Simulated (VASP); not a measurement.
# SiHC (P-6m2) in VASP: further runs

Runs on SiHC. Level: PBE. Tasks: single point, relaxation of cell and atoms.

Program: VASP 6.6.1. These are calculated values, not measurements. Logs are shortened: lines on timing, memory, paths and dates and some standing lists are left out, and cuts for length are marked.

### Step 1. The cell of the first run

It takes space group P-6m2 (No. 187, hexagonal). Conventional cell: a = 3.516 Å, b = 3.516 Å, c = 3.910 Å, α = 90.00°, β = 90.00°, γ = 120.00°. Si (site symmetry -6m2) has 3 H at 2.03 Å within 2.7 Å. H (site symmetry -6m2) has 3 Si at 2.03 Å within 2.7 Å. C (site symmetry -6m2) has 6 Si at 2.82 Å and 6 H at 2.82 Å and 6 C at 3.52 Å within 3.7 Å.

The cell was generated, and may not be a known phase.

### Step 2. Single point, PBE

Contents of INCAR:

```
SYSTEM = SiHC
PREC = Accurate
ENCUT = 600
EDIFF = 1E-6
ISMEAR = 0
SIGMA = 0.1
LREAL = .FALSE.
LASPH = .TRUE.
NELM = 120
ALGO = Normal
ISIF = 2
LWAVE = .FALSE.
LCHARG = .TRUE.
GGA = PE
LELF = .TRUE.
LVHAR = .TRUE.
NBANDS = 12
GGA_COMPAT = .FALSE.
```

Contents of KPOINTS:

```
Automatic mesh
0
G
  6 6 4
  0 0 0
```

Contents of POSCAR:

```
SiHC
1.0
    3.5156568000      0.0000000000      0.0000000000
   -1.7578284000      3.0446481000      0.0000000000
    0.0000000000      0.0000000000      3.9104681100
Si H C
1 1 1
Direct
    0.3333333300      0.6666666700      0.5000000000
    0.6666666700      0.3333333300      0.5000000000
    0.0000000000      0.0000000000      0.0000000000
```

Potentials or basis: VASP PAW PBE potentials, release 64 (Si, H, C).

Launch:

```
> cat potpaw_PBE.64/Si/POTCAR potpaw_PBE.64/H/POTCAR potpaw_PBE.64/C/POTCAR > POTCAR
> mpirun -np 1 vasp_std > vasp.out
```

OUTCAR:

```text
SYSTEM = SiHC
   PREC = Accurate
   ENCUT = 600
   EDIFF = 1E-6
   ISMEAR = 0
   LREAL = .FALSE.
   LASPH = .TRUE.
   NELM = 120
   ISIF = 2
   GGA = PE

 ion  position               nearest neighbor table
   1  0.333  0.667  0.500-
   2  0.667  0.333  0.500-
   3  0.000  0.000  0.000-

  LATTYP: Found a hexagonal cell.
 ALAT       =     3.5156568000
 C/A-ratio  =     1.1123008679

  Lattice vectors:

 A1 = (   3.5156568000,   0.0000000000,   0.0000000000)
 A2 = (  -1.7578284000,   3.0446481000,   0.0000000000)
 A3 = (   0.0000000000,   0.0000000000,   3.9104681100)

Analysis of symmetry for initial positions (statically):
=====================================================================
 Subroutine PRICEL returns:
 Original cell was already a primitive cell.

 Routine SETGRP: Setting up the symmetry group for a
 hexagonal supercell.

 Subroutine GETGRP returns: Found 12 space group operations
 (whereof 12 operations were pure point group operations)
 out of a pool of 24 trial point group operations.

The static configuration has the point symmetry D_3h.

Analysis of symmetry for dynamics (positions and initial velocities):
=====================================================================
 Subroutine PRICEL returns:
 Original cell was already a primitive cell.

 Routine SETGRP: Setting up the symmetry group for a
 hexagonal supercell.

 Subroutine GETGRP returns: Found 12 space group operations
 (whereof 12 operations were pure point group operations)
 out of a pool of 24 trial point group operations.

The dynamic configuration has the point symmetry D_3h.

 Subroutine INISYM returns: Found 12 space group operations
 (whereof 12 operations are pure point group operations),
 and found     1 'primitive' translations

----------------------------------------------------------------------------------------

                                     Primitive cell

  volume of cell :      41.8574

  direct lattice vectors                    reciprocal lattice vectors
     3.515656800  0.000000000  0.000000000     0.284441872  0.164222591  0.000000000
    -1.757828400  3.044648100  0.000000000     0.000000000  0.328445182  0.000000000
     0.000000000  0.000000000  3.910468110     0.000000000  0.000000000  0.255723860

  length of vectors
     3.515656800  3.515656800  3.910468110     0.328445182  0.328445182  0.255723860
[... 87 lines left out ...]
   POTIM  = 0.5000    time-step for ionic-motion
   TEBEG  =    0.0;   TEEND  =   0.0 temperature during run
   PSTRESS=    0.0 pullay stress
   NELECT =       9.0000    total number of electrons
   NUPDOWN=      -1.0000    fix difference up-down
   EMIN   =  10.00;   EMAX   =-10.00  energy-range for DOS
   EFERMI =   0.00;   METHOD = LEGACY
   ISMEAR =     0;   SIGMA  =   0.10  broadening in eV -4-tet -1-fermi 0-gaus
   EFERMI_NEDOS =   21; number of points for ismear=-14 and -15
   IALGO  =     38    algorithm
   IMIX   =      4    mixing-type and parameters
     AMIX     =   0.40;   BMIX     =  1.00
     AMIX_MAG =   1.60;   BMIX_MAG =  1.00
  volume/ion in A,a.u.               =      13.95        94.16
  Fermi-wavevector in a.u.,A,eV,Ry     =   0.980765  1.853377 13.087440  0.961900
  Thomas-Fermi vector in A             =   2.111720
   LORBIT       =      0    0 simple, 1 ext, 2 COOP (PROOUT), +10 PAW based schemes
   GGA     = PE    functional components
   LHFCALC =     F    Hartree Fock is set to
   AEXX    =    0.0000 exact exchange contribution
   IVDW    =     0    specifies the selected vdW correction
   LEPSILON=     F    determine dielectric tensor
   LRPA    =     F    only Hartree local field effects (RPA)
 non-spin polarized calculation
 Gauss-broadening in eV      SIGMA  =   0.10
  energy-cutoff  :      600.00
  volume of cell :       41.86
 maximum number of plane-waves:      1418
 NGX is ok and might be reduce to    28

 number of electron       9.0000000 magnetization

 Free energy of the ion-electron system (eV)
  ---------------------------------------------------
  ext. energy  EPLUGINS =         0.00000000
  ---------------------------------------------------
  free energy    TOTEN  =       -10.95632607 eV

  energy without entropy =      -10.95128110  energy(sigma->0) =      -10.95380359

 E-fermi :   2.5576     XC(G=0):  -9.3455

 val. band max:        2.4882673689   @ k =   0.3333   0.3333   0.2500
 cond. band min:       2.6971624239   @ k =   0.3333   0.0000   0.2500
 fundamental gap:      0.2088950550
 Fermi energy:         2.5575986304

 k-point     1 :       0.0000    0.0000    0.0000
  band No.  band energies     occupation
      1      -8.7447      2.00000
      2      -2.9295      2.00000
      3       0.6998      2.00000
      4       3.3809      0.00000
      5       3.3809      0.00000
      6       5.6825      0.00000
      7       6.7677      0.00000
      8       6.7677      0.00000
      9       8.3733      0.00000
     10      10.1170      0.00000
     11      12.7909      0.00000
     12      12.7909      0.00000
[... 286 lines left out ...]
 k-point    21 :       0.3333    0.3333    0.5000
  band No.  band energies     occupation
      1      -5.4336      2.00000
      2      -2.4756      2.00000
      3      -2.3226      2.00000
      4      -0.4842      2.00000
      5       0.1790      2.00000
      6       1.5820      2.00000
      7       7.3868      0.00000
      8       8.0874      0.00000
      9      10.8050      0.00000
     10      12.2751      0.00000
     11      14.8144      0.00000
     12      15.8184      0.00000

------------------------ aborting loop because EDIFF is reached ----------------------------------------

  FORCE on cell =-STRESS in cart. coord.  units (eV):
  Direction    XX          YY          ZZ          XY          YZ          ZX
  --------------------------------------------------------------------------------------
  -------------------------------------------------------------------------------------
  Total       -6.0169995     -6.0169995     -5.8224272      0.0000000      0.0000000      0.0000000
  in kB     -230.3128819   -230.3128819   -222.8652343      0.0000000      0.0000000      0.0000000
  external PRESSURE =    -227.8303327 kB  Pullay stress =       0.0000000 kB

 VOLUME and BASIS-vectors are now :
 -----------------------------------------------------------------------------
  energy-cutoff  :      600.00
  volume of cell :       41.86
      direct lattice vectors                 reciprocal lattice vectors
     3.515656800  0.000000000  0.000000000     0.284441872  0.164222591  0.000000000
    -1.757828400  3.044648100  0.000000000     0.000000000  0.328445182  0.000000000
     0.000000000  0.000000000  3.910468110     0.000000000  0.000000000  0.255723860

 POSITION                                       TOTAL-FORCE (eV/Angst)
 -----------------------------------------------------------------------------------
     -0.00000      2.02977      1.95523        -0.000000      0.000000      0.000000
      1.75783      1.01488      1.95523         0.000000      0.000000      0.000000
      0.00000      0.00000      0.00000         0.000000     -0.000000      0.000000
 -----------------------------------------------------------------------------------
    total drift:                                0.000000     -0.000000      0.000000

  FREE ENERGIE OF THE ION-ELECTRON SYSTEM (eV)
  ---------------------------------------------------
  free  energy   TOTEN  =       -10.9563260711 eV

  energy  without entropy=      -10.9512811001  energy(sigma->0) =      -10.95380359
```

OSZICAR:

```text
N       E                     dE             d eps       ncg     rms          rms(c)
DAV:   1     0.808239607918E+01    0.80824E+01   -0.38558E+03   504   0.658E+02
DAV:   2    -0.998617944448E+01   -0.18069E+02   -0.17184E+02   668   0.867E+01
DAV:   3    -0.111478358759E+02   -0.11617E+01   -0.10932E+01   608   0.173E+01
DAV:   4    -0.111579198085E+02   -0.10084E-01   -0.10082E-01   592   0.201E+00
DAV:   5    -0.111579976593E+02   -0.77851E-04   -0.77848E-04   616   0.179E-01    0.249E+00
DAV:   6    -0.109784870561E+02    0.17951E+00   -0.82280E-01   560   0.277E+00    0.119E+00
DAV:   7    -0.109578763890E+02    0.20611E-01   -0.96631E-02   608   0.145E+00    0.517E-01
DAV:   8    -0.109559572648E+02    0.19191E-02   -0.26106E-02   560   0.834E-01    0.194E-01
DAV:   9    -0.109562364843E+02   -0.27922E-03   -0.18632E-03   596   0.224E-01    0.813E-02
DAV:  10    -0.109563256471E+02   -0.89163E-04   -0.30672E-04   588   0.988E-02    0.220E-02
DAV:  11    -0.109563256830E+02   -0.35848E-07   -0.20132E-05   632   0.268E-02    0.108E-02
DAV:  12    -0.109563260711E+02   -0.38815E-06   -0.36258E-06   556   0.108E-02
   1 F= -.10956326E+02 E0= -.10953804E+02  d E =-.504497E-02
```

It took 10 s on 1 thread of Intel Xeon (Emerald Rapids), shared host; peak memory 0.16 GiB.

What came out:

```yaml
Free_energy: -10.9563 eV
Pressure: -22.8 GPa
Band_gap_on_the_k_mesh: zero (an odd number of electrons rules out a gap without spin polarisation)
```

Caveat: the k points lie up to 0.40 Å⁻¹ apart, too coarse for converged energies and pressures of a metal; an odd number of electrons without spin polarisation forces a metal; a magnetic or distorted state may lie lower.

### Step 3. Single point, PBE

This run uses another cell than the first one, of 6.96 Å³/atom.

Contents of INCAR:

```
SYSTEM = SiHC
  PREC = Accurate
  ENCUT = 600
  EDIFF = 1E-6
  ISMEAR = 0
  SIGMA = 0.1
  LREAL = .FALSE.
  LASPH = .TRUE.
  NELM = 120
  ALGO = Normal
  ISIF = 2
  LWAVE = .FALSE.
  LCHARG = .FALSE.
  GGA = PE
  NBANDS = 12
  GGA_COMPAT = .FALSE.
```

Contents of KPOINTS:

```
Automatic mesh
0
G
  6 6 6
  0 0 0
```

Contents of POSCAR:

```
SiHC
1.0
    3.0227896331      0.0000000000      0.0000000000
   -1.5113948165      2.6178126126      0.0000000000
    0.0000000000      0.0000000000      2.6381383054
Si H C
1 1 1
Direct
    0.3333333333      0.6666666667      0.5000000000
    0.6666666667      0.3333333333      0.5000000000
    0.0000000000      0.0000000000      0.0000000000
```

Potentials or basis: VASP PAW PBE potentials, release 64 (Si, H, C).

Launch:

```
> cat potpaw_PBE.64/Si/POTCAR potpaw_PBE.64/H/POTCAR potpaw_PBE.64/C/POTCAR > POTCAR
> mpirun -np 1 vasp_std > vasp.out
```

OUTCAR:

```text
SYSTEM = SiHC
   PREC = Accurate
   ENCUT = 600
   EDIFF = 1E-6
   ISMEAR = 0
   LREAL = .FALSE.
   LASPH = .TRUE.
   NELM = 120
   ISIF = 2
   GGA = PE

 ion  position               nearest neighbor table
   1  0.333  0.667  0.500-   2 1.75   2 1.75   2 1.75   3 2.19   3 2.19   3 2.19   3 2.19   3 2.19
                             3 2.19
   2  0.667  0.333  0.500-   1 1.75   1 1.75   1 1.75
   3  0.000  0.000  0.000-   1 2.19   1 2.19   1 2.19   1 2.19   1 2.19   1 2.19

  LATTYP: Found a hexagonal cell.
 ALAT       =     3.0227896331
 C/A-ratio  =     0.8727495544

[... 552 lines left out ...]

  FORCE on cell =-STRESS in cart. coord.  units (eV):
  Direction    XX          YY          ZZ          XY          YZ          ZX
  --------------------------------------------------------------------------------------
  -------------------------------------------------------------------------------------
  Total        0.0160541      0.0160541     -0.0377487      0.0000000      0.0000000      0.0000000
  in kB        1.2321154      1.2321154     -2.8971357      0.0000000      0.0000000      0.0000000
  external PRESSURE =      -0.1443017 kB  Pullay stress =       0.0000000 kB

 VOLUME and BASIS-vectors are now :
 -----------------------------------------------------------------------------
  energy-cutoff  :      600.00
  volume of cell :       20.88
      direct lattice vectors                 reciprocal lattice vectors
     3.022789633  0.000000000  0.000000000     0.330820243  0.190999156  0.000000000
    -1.511394816  2.617812613  0.000000000     0.000000000  0.381998312  0.000000000
     0.000000000  0.000000000  2.638138305     0.000000000  0.000000000  0.379055184

 POSITION                                       TOTAL-FORCE (eV/Angst)
 -----------------------------------------------------------------------------------
     -0.00000      1.74521      1.31907        -0.000000      0.000000      0.000000
      1.51139      0.87260      1.31907         0.000000      0.000000      0.000000
      0.00000      0.00000      0.00000         0.000000      0.000000      0.000000
 -----------------------------------------------------------------------------------
    total drift:                               -0.000000      0.000000      0.000000

  FREE ENERGIE OF THE ION-ELECTRON SYSTEM (eV)
  ---------------------------------------------------
  free  energy   TOTEN  =       -13.9527467235 eV

  energy  without entropy=      -13.9450382708  energy(sigma->0) =      -13.94889250
```

stdout:

```text
POSCAR found type information on POSCAR SiH C
 POSCAR found :  3 types and       3 ions
 scaLAPACK will be used
 LDA part: xc-table for (Slater+PW92), standard interpolation
 POSCAR, INCAR and KPOINTS ok, starting setup
 FFT: planning ... GRIDC
 FFT: planning ... GRID_SOFT
 FFT: planning ... GRID
 WAVECAR not read
 entering main loop
```

Run time: 4.3 s. Hardware: 1 thread of Intel Xeon (Emerald Rapids), shared host; peak memory 0.14 GiB.

Results:

```yaml
Free_energy: -13.9527 eV
Pressure: 0.0 GPa
Band_gap_on_the_k_mesh: zero (an odd number of electrons rules out a gap without spin polarisation)
```

Stress tensor (GPa, compression positive):
```
 0.12  0.00  0.00
 0.00  0.12  0.00
 0.00  0.00 -0.29
```

Caveat: the k points lie up to 0.40 Å⁻¹ apart, too coarse for converged energies and pressures of a metal; an odd number of electrons without spin polarisation forces a metal; a magnetic or distorted state may lie lower.

(Continued in part 2 of 2.)

The gap in the log of VASP goes by the Fermi energy; the results here count the filled bands.